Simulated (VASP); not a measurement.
NbSnSe4:

```xyz
6
Lattice="4.0163 -4.1146 0.0000 4.0163 4.1146 0.0000 0.0000 0.0000 3.8522" Properties=species:S:1:pos:R:3 pbc="T T T"
Nb    4.0163    0.0000    1.9261
Sn    0.0000    0.0000    0.0000
Se    5.5363    0.0000    0.0000
Se    4.0163   -2.4527    1.9261
Se    4.0163    2.4527    1.9261
Se    2.4964    0.0000    0.0000
```

The cell was built from a structure type or drawn by symmetry, and may not be a known phase.

```yaml
Program: VASP 6.6.1
Task: relaxation of cell and atoms
Functional: PBE
Potentials_or_basis: VASP PAW PBE potentials, release 64 (Nb_sv, Sn_d, Se)
Cutoff: 500 eV
k_mesh: 2 × 2 × 3
Occupations: gaussian, width 0.15 eV
Spin: no spin polarisation
```

At the start: pressure 23.7 GPa; volume 21.22 Å³/atom.

Task: Where does the relaxation end?

Result: Over 14 steps the energy falls by 334.1 meV/atom and the volume is 27.11 Å³/atom (+27.7 %); space group Cmmm (No. 65, to 0.1 Å) before and after.

Step by step:
```
step  energy change (eV)  largest force (eV/Å)  pressure (GPa)  volume (Å³)
   1              0.0000                0.5986           23.73       127.32
   2             -0.5276                1.4066           -8.78       194.42
   3             -1.8008                0.8296           -0.35       157.73
   4             -1.8020                0.8124           -0.07       157.07
   5             -1.8019                0.7958            0.20       156.43
   6             -1.9015                0.2737            0.41       157.70
   7             -1.9320                0.2991            0.95       158.94
   8             -1.9573                0.3260           -0.57       163.34
   9             -1.9577                0.3371           -0.76       163.92
  10             -1.9821                0.2690           -0.68       164.23
  11             -1.9985                0.1013           -0.62       164.60
  12             -2.0008                0.1700            0.52       161.67
  13             -2.0027                0.1293            0.05       162.84
  14             -2.0044                0.0628            0.00       162.64
```

Final structure:
```xyz
6
Lattice="4.5931 -4.5253 0.0000 4.5931 4.5253 0.0000 0.0000 0.0000 3.9123" Properties=species:S:1:pos:R:3 pbc="T T T"
Nb    4.5931    0.0000    1.9561
Sn    0.0000    0.0000    0.0000
Se    6.3077    0.0000    0.0000
Se    4.5931   -2.5659    1.9561
Se    4.5931    2.5659    1.9561
Se    2.8786    0.0000    3.9123
```

Caveat: the k points lie up to 0.54 Å⁻¹ apart in the final cell, too coarse for converged energies and pressures of a metal; the volume moved by over 15 % at a fixed basis, so the end points are rough; the relaxation stopped at a loose force limit of 0.08 eV/Å, so its end isn't a converged minimum.

Cost: the PBE cell relaxation behind this (6 atoms in its input) took 6.1 min on one MPI rank of Intel Xeon Platinum 8488C (Sapphire Rapids). Command: `mpirun -np 1 vasp_std > vasp.out`. The host was shared with other jobs, which can slow a run.
